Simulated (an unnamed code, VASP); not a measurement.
# Two plane-wave programs on ScAl2

INCAR

```
SYSTEM = ScAl2
ALGO = Fast
EDIFF = 1E-6
ENCUT = 520
GGA = PE
ISIF = 2
ISMEAR = 0
LASPH = .True.
LCHARG = .True.
LELF = .True.
LREAL = .False.
LVHAR = .True.
LWAVE = .False.
NBANDS = 26
NELM = 60
PREC = Accurate
SIGMA = 0.1
```

Contents of KPOINTS:

```
k-points
0
Gamma
  6 6 2
  0 0 0
```

File POSCAR:

```
ScAl2
1.0
    2.8989700600      0.0000000000      0.0000000000
   -1.4494850300      2.5105817200      0.0000000000
    0.0000000000      0.0000000000     13.6559311900
Sc Al
2 4
Direct
    0.6666666700      0.3333333300      0.3333333300
    0.6666666700      0.3333333300      0.6666666700
    0.3333333300      0.6666666700      0.8333333300
    0.3333333300      0.6666666700      0.1666666700
    0.3333333300      0.6666666700      0.5000000000
    0.6666666700      0.3333333300      0.0000000000
```

Input for the unnamed code:

```yaml
crystal:
  lattice:
    - [2.89897006, 0.0, 0.0]
    - [-1.44948503, 2.51058172, 0.0]
    - [0.0, 0.0, 13.65593119]
  atoms:
    - { symbol: Sc, position: [0.66666667, 0.33333333, 0.33333333] }
    - { symbol: Sc, position: [0.66666667, 0.33333333, 0.66666667] }
    - { symbol: Al, position: [0.33333333, 0.66666667, 0.83333333] }
    - { symbol: Al, position: [0.33333333, 0.66666667, 0.16666667] }
    - { symbol: Al, position: [0.33333333, 0.66666667, 0.5] }
    - { symbol: Al, position: [0.66666667, 0.33333333, 0.0] }
basis:
  ecutwfc: 420
kpoints:
  mp_grid: { grid: [6, 6, 2] }
hamiltonian:
  xc: pbe
scf:
  occupations: { method: gaussian, width: 0.1 }
  lower_state_search: "off"
output:
  forces: true
  stress: true
  eigenvalues: true
```

Alike in both runs: task single point; functional PBE; k mesh 6 × 6 × 2; occupations gaussian, width 0.1 eV; no spin polarisation.

|  | VASP | unnamed code |
| --- | --- | --- |
| version | VASP 6.6.1 | unnamed code |
| potentials or method | VASP PAW PBE potentials, release 64 (Sc_sv, Al), cutoff 520 eV | scalar-relativistic, plane waves, PAW |
| valence electrons in the cell | 34 | 34 |

```tsv
	VASP	unnamed code	unnamed code less VASP
gap on the k mesh at the Fermi level (eV)	none	none	-
pressure (GPa)	13.8	13.7	-0.06
traceless stress, the component that is largest in VASP (GPa)	2.16	2.14	-0.021
rms of the force components (eV/Å)	0.249	0.245	-0.0040
```

Atom by atom the forces differ by 0.005 eV/Å (rms over components). A gap of «none» marks a metal or a gap that the smearing closes. With one functional, cell and mesh, what is left measures potentials, basis and numerics.

The k mesh is coarse, so the values compare programs but aren't converged.

How long it took:

- unnamed code: 2.8 s of wall time on 1 thread of an Intel Xeon 6975P-C (Granite Rapids), started by `dft run input.yaml --threads 1 --pin off --max-ram 2560MiB --backend cpu --events-out ev --progress --plain --runs-dir out`.

Each time is that of a single run on a host shared with other jobs, which can slow it. A run may also have computed things that aren't shown. The unnamed code was a development build.
